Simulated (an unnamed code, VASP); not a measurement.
## TiH5 in VASP and in the unnamed code

```
CELL_PARAMETERS angstrom
2.95542 0.00000 0.00000
-1.47771 2.55947 0.00000
0.00000 0.00000 17.23829
ATOMIC_POSITIONS crystal
Ti 0.66667 0.33333 0.92116
Ti 0.33333 0.66667 0.07884
H 0.33333 0.66667 0.96616
H 0.00000 0.00000 0.86656
H 0.00000 0.00000 0.13344
H 0.66667 0.33333 0.03384
H 0.33333 0.66667 0.30343
H 0.33333 0.66667 0.34685
H 0.66667 0.33333 0.69657
H 0.66667 0.33333 0.65315
H 0.00000 0.00000 0.47830
H 0.00000 0.00000 0.52170
```

Alike in both runs: task relaxation of cell and atoms; functional PBE; k mesh 12 × 12 × 2; occupations gaussian, width 0.1 eV; no spin polarisation.

```csv
,VASP,unnamed code
version,VASP 6.6.1,unnamed code
potentials or method,"VASP PAW PBE potentials, release 64 (Ti_sv, H)","scalar-relativistic, plane waves, PAW"
plane-wave cutoff (eV),600,420
valence electrons in the cell,34,34
```

The unnamed code gave:

| Property | Result |
| --- | --- |
| gap on the k mesh at the Fermi level, each at its own relaxed structure (eV) | none |
| relaxed volume (Å³/atom) | 10.87 |
| relaxed length of the cell vector where the two differ most in proportion (Å) | 17.238 |

Problem. Estimate VASP's values.

Solution. gap on the k mesh at the Fermi level, each at its own relaxed structure (eV): none; relaxed volume (Å³/atom): 10.87; relaxed length of the cell vector where the two differ most in proportion (Å): 17.237.

A gap of «none» marks a metal or a gap that the smearing closes.

Cost of the runs:

|  | VASP | unnamed code |
| --- | --- | --- |
| wall time | not given | 16 s |
| run on | 1 core | 1 thread |
| processor | Intel Xeon 8259CL | Intel Xeon Platinum 8259CL (Skylake/Cascade Lake) |
| launch command | `mpirun -np 1 vasp_std > vasp.out` | `dft run input.yaml --threads 1 --pin off --max-ram 2560MiB --backend cpu --events-out ev --progress --plain --runs-dir out` |

Each run was timed once on a host shared with other jobs, which can slow it. The unnamed code's time covers its whole relaxation, of 2 steps. The unnamed code was a development build. These times show the scale of the cost.
